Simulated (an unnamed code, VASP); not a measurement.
HfO2: VASP beside the unnamed code

Contents of POSCAR:

```
HfO2
1.0
    3.5768243315      0.0000000000      0.0000000000
    0.0000000000      3.5768243315      0.0000000000
    0.0000000000      0.0000000000      5.2026739475
Hf O
2 4
Direct
    0.5000000000      0.4997397072      0.5000000000
    0.0000000000      0.0002602928      0.0000000000
    0.0000000000      0.5003148718      0.6961635355
    0.5000000000     -0.0003148718      0.8038364645
    0.5000000000      0.0083873283      0.3038364645
    0.0000000000      0.4916126717      0.1961635355
```

INCAR.step1

```
SYSTEM = HfO2
PREC = Accurate
ENCUT = 520
ISMEAR = 0
SIGMA = 0.05
LREAL = .FALSE.
LASPH = .TRUE.
NELM = 80
NBANDS = 31
GGA = PE
ALGO = Normal
EDIFF = 1E-4
LWAVE = .TRUE.
LCHARG = .FALSE.
```

Contents of INCAR.step2:

```
SYSTEM = HfO2
PREC = Accurate
ENCUT = 520
EDIFF = 1E-7
ISMEAR = 0
SIGMA = 0.05
LREAL = .FALSE.
LASPH = .TRUE.
NELM = 80
ALGO = Normal
ISIF = 2
LWAVE = .FALSE.
LCHARG = .TRUE.
METAGGA = R2SCAN
LMIXTAU = .TRUE.
LELF = .TRUE.
LVHAR = .TRUE.
NBANDS = 31
ISTART = 1
```

KPOINTS

```
regular mesh
0
G
  6 6 6
  0 0 0
```

Input for the unnamed code:

```yaml
crystal:
  lattice:
    - [3.5768243315, 0.0, 0.0]
    - [0.0, 3.5768243315, 0.0]
    - [0.0, 0.0, 5.2026739475]
  atoms:
    - { symbol: Hf, position: [0.5, 0.4997397072, 0.5] }
    - { symbol: Hf, position: [0.0, 0.0002602928, 0.0] }
    - { symbol: O, position: [0.0, 0.5003148718, 0.6961635355] }
    - { symbol: O, position: [0.5, -0.0003148718, 0.8038364645] }
    - { symbol: O, position: [0.5, 0.0083873283, 0.3038364645] }
    - { symbol: O, position: [0.0, 0.4916126717, 0.1961635355] }
basis:
  ecutwfc: 500
kpoints:
  mp_grid: { grid: [6, 6, 6] }
hamiltonian:
  xc: r2scan
scf:
  occupations: { method: gaussian, width: 0.05 }
output:
  forces: true
  stress: true
  eigenvalues: true
```

Change from the starting cell: mode 17 (675.9 1/cm) frozen in, largest displacement +0.030 Å.

Alike in both runs: task single point; functional r2SCAN; k mesh 6 × 6 × 6; occupations gaussian, width 0.05 eV; no spin polarisation.

|  | VASP | unnamed code |
| --- | --- | --- |
| version | VASP 6.6.1 | unnamed code |
| potentials or method | VASP PAW PBE potentials, release 64 (Hf_pv, O) | scalar-relativistic, plane waves, PAW |
| plane-wave cutoff (eV) | 520 | 500 |
| valence electrons in the cell | 44 | 76 |

```csv
,VASP,unnamed code,unnamed code less VASP
gap on the k mesh at the Fermi level (eV),5.24,5.27,+0.023
least direct gap on the mesh (eV),5.32,5.34,+0.015
pressure (GPa),-3.4,0.1,+3.55
"traceless stress, the component that is largest in VASP (GPa)",1.38,1.46,+0.085
rms of the force components (eV/Å),0.283,0.285,+0.0022
```

VASP's potentials were made for PBE, not for r2SCAN. Atom by atom the forces differ by 0.032 eV/Å (rms over components). VASP's potentials hold 44 valence electrons a cell and the unnamed code's 76, so a difference there can come from the potentials and not from the codes.

Spin-orbit coupling is off throughout.

Run times:

|  | VASP | unnamed code |
| --- | --- | --- |
| wall time | not given | 11 s |
| run on | 1 core | 2 threads |
| processor | Intel Xeon 8259CL | Intel Xeon Platinum 8375C (Ice Lake) |
| launch command | `mpirun -np 1 vasp_std > vasp.out` | `dft run input.yaml --threads 2 --pin off --max-ram 5120MiB --backend cpu --events-out ev --progress --plain --runs-dir out` |

Each run was timed once on a host shared with other jobs, which can slow it. A run may also have computed things that aren't shown. The unnamed code was a development build.
